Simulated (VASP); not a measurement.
# BP in VASP: single point with PBEsol

Aim: the single point of BP with PBEsol.

Program: VASP 6.6.1. These are calculated values, not measurements. Logs are shortened: lines on timing, memory, paths and dates and some standing lists are left out, and cuts for length are marked.

## Step 1: The cell of the first run

The cell holds a slab with vacuum, 2 atoms: a = 3.204 Å, b = 3.204 Å, c = 21.800 Å, α = 90.00°, β = 90.00°, γ = 120.00°.

## Step 2: Single point, PBEsol

INCAR reads:

```
PREC = Accurate
ENCUT = 420
EDIFF = 1E-6
ISMEAR = 0
SIGMA = 0.04
LREAL = False
LASPH = True
NELM = 120
ALGO = Normal
ISIF = 2
LWAVE = False
LCHARG = False
LDIPOL = True
IDIPOL = 3
DIPOL = 0.5 0.5 0.653
GGA = PS
NBANDS = 11
GGA_COMPAT = False
NELMDL = -8
```

KPOINTS reads:

```
regular mesh
0
Gamma
  12 12 1
```

POSCAR reads:

```
BP
1.0
    3.2036102001      0.0000000000      0.0000000000
   -1.6018051000      2.7744078171      0.0000000000
    0.0000000000      0.0000000000     21.8000000000
B P
1 1
Direct
    0.3333333333      0.6666666667      0.6529987613
    0.0000000000      0.0000000000      0.6523701102
```

Potentials or basis: VASP PAW PBE potentials, release 64 (B, P).

Launch:

```sh
$ cat potpaw_PBE.64/B/POTCAR potpaw_PBE.64/P/POTCAR > POTCAR
$ mpirun -np 1 vasp_std > vasp.out
```

OUTCAR:

```text
PREC = Accurate
   ENCUT = 420
   EDIFF = 1E-6
   ISMEAR = 0
   LREAL = False
   LASPH = True
   NELM = 120
   ISIF = 2
   GGA = PS
   NELMDL = -8

 ion  position               nearest neighbor table
   1  0.333  0.667  0.653-   2 1.85   2 1.85   2 1.85
   2  0.000  0.000  0.652-   1 1.85   1 1.85   1 1.85

  LATTYP: Found a hexagonal cell.
 ALAT       =     3.2036102001
 C/A-ratio  =     6.8048228837

  Lattice vectors:

 A1 = (   3.2036102001,   0.0000000000,   0.0000000000)
 A2 = (  -1.6018051000,   2.7744078171,   0.0000000000)
 A3 = (   0.0000000000,   0.0000000000,  21.8000000000)

Analysis of symmetry for initial positions (statically):
=====================================================================
 Subroutine PRICEL returns:
 Original cell was already a primitive cell.

 Routine SETGRP: Setting up the symmetry group for a
 hexagonal supercell.

 Subroutine GETGRP returns: Found  6 space group operations
 (whereof  6 operations were pure point group operations)
 out of a pool of 24 trial point group operations.

The static configuration has the point symmetry C_3v.

Analysis of symmetry for dynamics (positions and initial velocities):
=====================================================================
 Subroutine PRICEL returns:
 Original cell was already a primitive cell.

 Routine SETGRP: Setting up the symmetry group for a
 hexagonal supercell.

 Subroutine GETGRP returns: Found  6 space group operations
 (whereof  6 operations were pure point group operations)
 out of a pool of 24 trial point group operations.

The dynamic configuration has the point symmetry C_3v.

 Subroutine INISYM returns: Found  6 space group operations
 (whereof  6 operations are pure point group operations),
 and found     1 'primitive' translations

----------------------------------------------------------------------------------------

                                     Primitive cell

  volume of cell :     193.7610

  direct lattice vectors                    reciprocal lattice vectors
     3.203610200  0.000000000  0.000000000     0.312147839  0.180218639  0.000000000
    -1.601805100  2.774407817  0.000000000     0.000000000  0.360437277  0.000000000
     0.000000000  0.000000000 21.800000000     0.000000000  0.000000000  0.045871560

  length of vectors
     3.203610200  3.203610200 21.800000000     0.360437277  0.360437277  0.045871560

  position of ions in fractional coordinates (direct lattice)
     0.333333333  0.666666667  0.652998761
     0.000000000  0.000000000  0.652370110

  ion indices of the primitive-cell ions
   primitive index   ion index
                 1           1
                 2           2

----------------------------------------------------------------------------------------

 KPOINTS: regular mesh

Automatic generation of k-mesh.
 Grid dimensions read from file:
 generate k-points for:   12   12    1

 Generating k-lattice:

  Cartesian coordinates                     Fractional coordinates (reciprocal lattice)
     0.026012320  0.015018220  0.000000000     0.083333333  0.000000000  0.000000000
     0.000000000  0.030036440  0.000000000     0.000000000  0.083333333  0.000000000
     0.000000000  0.000000000  0.045871560     0.000000000  0.000000000  1.000000000

  Length of vectors
     0.030036440  0.030036440  0.045871560

  Shift w.r.t. Gamma in fractional coordinates (k-lattice)
     0.000000000  0.000000000  0.000000000

 Subroutine IBZKPT returns following result:
 ===========================================

 Found     19 irreducible k-points:

 Following reciprocal coordinates:
            Coordinates               Weight
  0.000000  0.000000  0.000000      1.000000
  0.083333 -0.000000  0.000000      6.000000
  0.166667  0.000000  0.000000      6.000000
  0.250000  0.000000  0.000000      6.000000
  0.333333  0.000000  0.000000      6.000000
  0.416667  0.000000  0.000000      6.000000
[... 11 lines left out ...]
  0.333333  0.250000  0.000000     12.000000
  0.333333  0.333333  0.000000      2.000000
   k-points           NKPTS =     19   k-points in BZ     NKDIM =     19   number of bands    NBANDS=     11
   number of dos      NEDOS =    301   number of ions     NIONS =      2
   total plane-waves  NPLWV =  86400
   dimension x,y,z NGX =    24 NGY =   24 NGZ =  150
   dimension x,y,z NGXF=    48 NGYF=   48 NGZF=  300
   ions per type =               1   1
   NGX,Y,Z   is equivalent  to a cutoff of  12.45, 12.45, 11.44 a.u.
   NGXF,Y,Z  is equivalent  to a cutoff of  24.91, 24.91, 22.88 a.u.
 SYSTEM =  unknown system
   PREC   = accura    normal or accurate (medium, high low for compatibility)
   ISTART =      0    job   : 0-new  1-cont  2-samecut
   ICHARG =      2    charge: 1-file 2-atom 10-const
   ISPIN  =      1    spin polarized calculation?
   LNONCOLLINEAR =      F non collinear calculations
   LSORBIT =      F    spin-orbit coupling
   LASPH  =      T    aspherical Exc in radial PAW
   ENCUT  =  420.0 eV  30.87 Ry    5.56 a.u.   5.35  5.35 36.43*2*pi/ulx,y,z
   NELM   =    120;   NELMIN=  2; NELMDL= -8     # of ELM steps
   EDIFF  = 0.1E-05   stopping-criterion for ELM
   LREAL  =      F    real-space projection
   EDIFFG = 0.1E-04   stopping-criterion for IOM
   NSW    =      0    number of steps for IOM
   IBRION =     -1    ionic relax: 0-MD 1-quasi-New 2-CG
   NFREE  =      0    steps in history (QN), initial steepest desc. (CG)
   ISIF   =      2    stress and relaxation
   ISYM   =      2    0-nonsym 1-usesym 2-fastsym
   POTIM  = 0.5000    time-step for ionic-motion
   TEBEG  =    0.0;   TEEND  =   0.0 temperature during run
   PSTRESS=    0.0 pullay stress
   NELECT =       8.0000    total number of electrons
   NUPDOWN=      -1.0000    fix difference up-down
   EMIN   =  10.00;   EMAX   =-10.00  energy-range for DOS
   EFERMI =   0.00;   METHOD = LEGACY
   ISMEAR =     0;   SIGMA  =   0.04  broadening in eV -4-tet -1-fermi 0-gaus
   EFERMI_NEDOS =   21; number of points for ismear=-14 and -15
   IALGO  =     38    algorithm
   IMIX   =      4    mixing-type and parameters
     AMIX     =   0.40;   BMIX     =  1.00
     AMIX_MAG =   1.60;   BMIX_MAG =  1.00
  volume/ion in A,a.u.               =      96.88       653.78
  Fermi-wavevector in a.u.,A,eV,Ry     =   0.565826  1.069256  4.356024  0.320159
  Thomas-Fermi vector in A             =   1.603966
   LORBIT       =      0    0 simple, 1 ext, 2 COOP (PROOUT), +10 PAW based schemes
   GGA     = PS    functional components
   LHFCALC =     F    Hartree Fock is set to
   AEXX    =    0.0000 exact exchange contribution
   IVDW    =     0    specifies the selected vdW correction
   LEPSILON=     F    determine dielectric tensor
   LRPA    =     F    only Hartree local field effects (RPA)
 non-spin polarized calculation
 Gauss-broadening in eV      SIGMA  =   0.04
  energy-cutoff  :      420.00
  volume of cell :      193.76
 maximum number of plane-waves:      3817
 NGX is ok and might be reduce to    24
   NGX = 11   NGY = 11   NGZ = 73

 dipolmoment           0.000000      0.000000     -0.000001 electrons x Angstroem

 number of electron       8.0000001 magnetization

 dipolmoment           0.000000      0.000000      0.000349 electrons x Angstroem

 Free energy of the ion-electron system (eV)
  ---------------------------------------------------
  ext. energy  EPLUGINS =         0.00000000
  ---------------------------------------------------
  free energy    TOTEN  =       -12.71094962 eV

  energy without entropy =      -12.71094962  energy(sigma->0) =      -12.71094962

 E-fermi :  -3.4907     XC(G=0):  -1.9692

 val. band max:       -3.6880412782   @ k =   0.3333   0.3333   0.0000
 cond. band min:      -2.8144038800   @ k =   0.3333   0.3333   0.0000
 fundamental gap:      0.8736373983
 Fermi energy:        -3.4906663490

 k-point     1 :       0.0000    0.0000    0.0000
  band No.  band energies     occupation
      1     -17.3980      2.00000
      2      -7.8903      2.00000
      3      -5.2992      2.00000
      4      -5.2992      2.00000
      5       0.1487      0.00000
      6       0.9765      0.00000
      7       0.9765      0.00000
      8       1.3147      0.00000
      9       1.5579      0.00000
     10       2.0564      0.00000
     11       2.3805      0.00000

 k-point     2 :       0.0833   -0.0000    0.0000
  band No.  band energies     occupation
      1     -17.2916      2.00000
      2      -7.7747      2.00000
      3      -5.8385      2.00000
      4      -5.5080      2.00000
      5       0.2634      0.00000
      6       0.7946      0.00000
      7       1.4133      0.00000
      8       1.4476      0.00000
      9       1.7007      0.00000
     10       2.5009      0.00000
     11       2.5165      0.00000

 k-point     3 :       0.1667    0.0000    0.0000
  band No.  band energies     occupation
      1     -16.9752      2.00000
      2      -7.4306      2.00000
      3      -7.1094      2.00000
      4      -5.9888      2.00000
      5       0.2797      0.00000
      6       0.7403      0.00000
      7       1.8436      0.00000
      8       2.1093      0.00000
      9       2.5726      0.00000
     10       2.8953      0.00000
     11       3.0997      0.00000
[... 197 lines left out ...]
 k-point    18 :       0.3333    0.2500    0.0000
  band No.  band energies     occupation
      1     -14.1873      2.00000
      2     -11.5086      2.00000
      3      -9.5690      2.00000
      4      -4.1940      2.00000
      5      -2.3506      0.00000
      6       2.8093      0.00000
      7       2.9881      0.00000
      8       4.3872      0.00000
      9       5.4772      0.00000
     10       6.3739      0.00000
     11       6.5653      0.00000

 k-point    19 :       0.3333    0.3333    0.0000
  band No.  band energies     occupation
      1     -13.9279      2.00000
      2     -11.5687      2.00000
      3     -10.0146      2.00000
      4      -3.6880      2.00000
      5      -2.8144      0.00000
      6       2.6202      0.00000
      7       3.6696      0.00000
      8       4.7682      0.00000
      9       5.9743      0.00000
     10       7.0509      0.00000
     11       7.1534      0.00000

------------------------ aborting loop because EDIFF is reached ----------------------------------------

 vacuum level on the upper side and lower side of the slab       (xc-potential included)        -0.005        -0.012

  FORCE on cell =-STRESS in cart. coord.  units (eV):
  Direction    XX          YY          ZZ          XY          YZ          ZX
  --------------------------------------------------------------------------------------
  -------------------------------------------------------------------------------------
  Total       -0.0865597     -0.0865597     -0.0046771     -0.0000000      0.0000000     -0.0000000
  in kB       -0.7157474     -0.7157474     -0.0386738     -0.0000000      0.0000000     -0.0000000
  external PRESSURE =      -0.4900562 kB  Pullay stress =       0.0000000 kB

 VOLUME and BASIS-vectors are now :
 -----------------------------------------------------------------------------
  energy-cutoff  :      420.00
  volume of cell :      193.76
      direct lattice vectors                 reciprocal lattice vectors
     3.203610200  0.000000000  0.000000000     0.312147839  0.180218639  0.000000000
    -1.601805100  2.774407817  0.000000000     0.000000000  0.360437277  0.000000000
     0.000000000  0.000000000 21.800000000     0.000000000  0.000000000  0.045871560

 POSITION                                       TOTAL-FORCE (eV/Angst)
 -----------------------------------------------------------------------------------
     -0.00000      1.84961     14.23537         0.000000      0.000000     -0.036708
      0.00000      0.00000     14.22167        -0.000000     -0.000000      0.036708
 -----------------------------------------------------------------------------------
    total drift:                                0.000000     -0.000000     -0.000226

  FREE ENERGIE OF THE ION-ELECTRON SYSTEM (eV)
  ---------------------------------------------------
  free  energy   TOTEN  =       -12.7109496219 eV

  energy  without entropy=      -12.7109496219  energy(sigma->0) =      -12.71094962

 vacuum level on the upper side and lower side of the slab         1.474         1.467
```

It took 43 s on 1 thread of Intel Xeon 8481C, shared host; peak memory 0.27 GiB.

Results:

```
Free energy            : -12.7109 eV
Largest force          : 0.037 eV/Å
Band gap on the k mesh : 0.87 eV
```

Forces in eV/Å, atoms in the order of the input:
```
B    0.000  0.000 -0.037
P    0.000  0.000  0.037
```

Levels at points of the mesh, in eV from the valence-band top:
| k point | band 2 | band 3 | band 4 | band 5 | band 6 | band 7 |
| --- | --- | --- | --- | --- | --- | --- |
| (0.00, 0.00, 0.00) | -4.20 | -1.61 | -1.61 | 3.84 | 4.66 | 4.66 |
| (0.50, 0.00, 0.00) | -8.34 | -3.63 | -1.07 | 1.44 | 2.83 | 7.91 |

Caveat: the PAW data sets were made with another functional, which shifts forces and pressure a little.
